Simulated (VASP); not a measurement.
Here is a VASP 6.6.1 calculation.

INCAR

```
SYSTEM = HPbNO4
ALGO     = Normal         ! electronic algorithm
EDIFF    = 1E-6           ! SCF threshold, eV
ENCUT    = 520            ! plane-wave cutoff, eV
GGA      = PE             ! functional
GGA_COMPAT= .False.      
ISIF     = 2              ! what is computed and relaxed
ISMEAR   = -1             ! smearing method
LASPH    = .True.         ! aspherical terms in the spheres
LCHARG   = .False.        ! write CHGCAR
LREAL    = .False.        ! projectors in reciprocal space
LWAVE    = .False.        ! write WAVECAR
NBANDS   = 31             ! bands
NELM     = 120            ! most SCF steps
PREC     = Accurate       ! precision mode
SIGMA    = 0.05           ! smearing width, eV
```

The input KPOINTS:

```
k-points
0
Gamma
  3 2 2
  0 0 0
```

The input POSCAR:

```
HPbNO4
1.0
    3.8540400000      0.1438400000      0.0901200000
   -0.2532000000      5.5269800000      0.1647100000
   -0.4819700000     -1.9272000000      5.7202500000
H Pb N O
1 1 1 4
Direct
    0.0928077126      0.6389748146      0.5490761116
    0.6120163670      0.5201721479      0.1505777773
    0.9117491709      0.9650193978      0.9552064717
    0.0081275376      0.1455757331      0.8810093558
    0.7220106133      0.0157491719      0.1323673541
    0.0003270913      0.7359454618      0.8662224458
    0.1127323566      0.5935228459      0.3849804488
```

Potentials or basis: VASP PAW PBE potentials, release 64 (H, Pb_d, N, O).

Run with:

```console
$ cat potpaw_PBE.64/H/POTCAR potpaw_PBE.64/Pb_d/POTCAR potpaw_PBE.64/N/POTCAR potpaw_PBE.64/O/POTCAR > POTCAR
$ mpirun -np 1 vasp_std > vasp.out
```

What does it give for the band gap on the k mesh?

2.95 eV (least direct gap 3.04 eV).

Estimate the largest force.

1.404 eV/Å.

Predict the pressure.

-1.5 GPa.

Stress tensor (GPa, compression positive):
```
-1.47  0.28  0.93
 0.28 -2.62 -0.41
 0.93 -0.41 -0.43
```

Caveat: the k points lie up to 0.59 Å⁻¹ apart; spin-orbit coupling is left out, which moves the levels of the heavy elements; forces of over 1 eV/Å act on the atoms, so gaps and moduli don't describe the material at rest. A k mesh can miss the band edges.

Time and hardware: the PBE single point behind this (7 atoms in its input) took 41 s of wall time on one MPI rank of Intel Xeon 8481C. The host was shared with other jobs.
